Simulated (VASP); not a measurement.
Set up this calculation in VASP 6.6.1, as the native input.

* Task: single point
* Functional: PBE
* Potentials or basis: VASP PAW PBE potentials, release 64 (C, Si)
* Cutoff: 600 eV
* k mesh: 3 × 3 × 3
* Occupations: gaussian, width 0.01 eV
* Spin: no spin polarisation
* Dipole correction: no
* Further INCAR settings: ALGO = Normal; EDIFF = 1e-06; NBANDS = 16

The structure of SiC3 lies in POSCAR:

```
SiC3
1.0
    2.7964006874      0.0000000000      0.0000000000
    0.0000000000      2.7964006874      0.0000000000
    0.0000000000      0.0000000000      4.0900436006
C Si
3 1
Direct
    0.5000000000      0.0000000000      0.7862689761
    0.5000000000      0.5000000000      0.0000000000
    0.0000000000      0.5000000000      0.2137310239
    0.0000000000      0.0000000000      0.5000000000
```

These files were run (other wordings do the same):

INCAR

```
ALGO = Normal
EDIFF = 1E-6
ENCUT = 600
GGA = PE
GGA_COMPAT = F
ISIF = 2
ISMEAR = 0
LASPH = T
LCHARG = F
LREAL = F
LWAVE = F
NBANDS = 16
NELM = 120
PREC = Accurate
SIGMA = 0.01
```

KPOINTS

```
k-points
0
Gamma
  3 3 3
```

Potentials or basis: VASP PAW PBE potentials, release 64 (C, Si).

Command:

```console
$ cat potpaw_PBE.64/C/POTCAR potpaw_PBE.64/Si/POTCAR > POTCAR
$ mpirun -np 1 vasp_std > vasp.out
```

It gave:

The pressure is 4.4 GPa, the largest force is 0.256 eV/Å and the band gap on the k mesh is 1.76 eV (least direct gap 1.83 eV).

Caveat: the k points lie up to 0.75 Å⁻¹ apart.

Run time: 5.5 s on 1 thread of Intel(R) Xeon(R) Processor (Emerald Rapids), with other jobs on the host, peak memory 0.14 GiB.
